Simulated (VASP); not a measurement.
Input of a VASP 6.6.1 run:

The input INCAR:

```
SYSTEM = Ga2O3
  ALGO = Normal
  EDIFF = 1E-6
  EDIFFG = -0.003
  ENCUT = 600
  GGA = CA
  IBRION = 2
  ISIF = 3
  ISMEAR = 0
  LASPH = .True.
  LCHARG = .False.
  LREAL = .False.
  LWAVE = .False.
  NELM = 60
  NSW = 100
  PREC = Accurate
  SIGMA = 0.01
```

The input KPOINTS:

```
k-points
0
Gamma
  6 6 5
  0 0 0
```

File POSCAR:

```
Ga2O3
1.0
    6.1070000000     -1.5185500000      0.0000000000
    6.1070000000      1.5185500000      0.0000000000
   -1.3859888959      0.0000000000      5.6300087380
Ga O
4 6
Direct
    0.0905000000      0.0905000000      0.7946000000
    0.9095000000      0.9095000000      0.2054000000
    0.6586600000      0.6586600000      0.3140200000
    0.3413400000      0.3413400000      0.6859800000
    0.1645000000      0.1645000000      0.1098000000
    0.8355000000      0.8355000000      0.8902000000
    0.1733000000      0.1733000000      0.5632000000
    0.8267000000      0.8267000000      0.4368000000
    0.4959000000      0.4959000000      0.2566000000
    0.5041000000      0.5041000000      0.7434000000
```

Potentials or basis: VASP PAW LDA potentials, release 64 (Ga_d, O).

The run is started by

```bash
$ cat potpaw_LDA.64/Ga_d/POTCAR potpaw_LDA.64/O/POTCAR > POTCAR
$ mpirun -np 1 vasp_std > vasp.out
```

(1) Estimate the relaxed volume.

(2) Estimate the space group after relaxing (to 0.1 Å).

Results:

(1) 10.29 Å³/atom.

(2) C2/m (No. 12).

Cost: the LDA cell relaxation behind this (10 atoms in its input) needed 2.6 h on one MPI rank of virtual AMD Turin. The host was shared, so the time is rough.
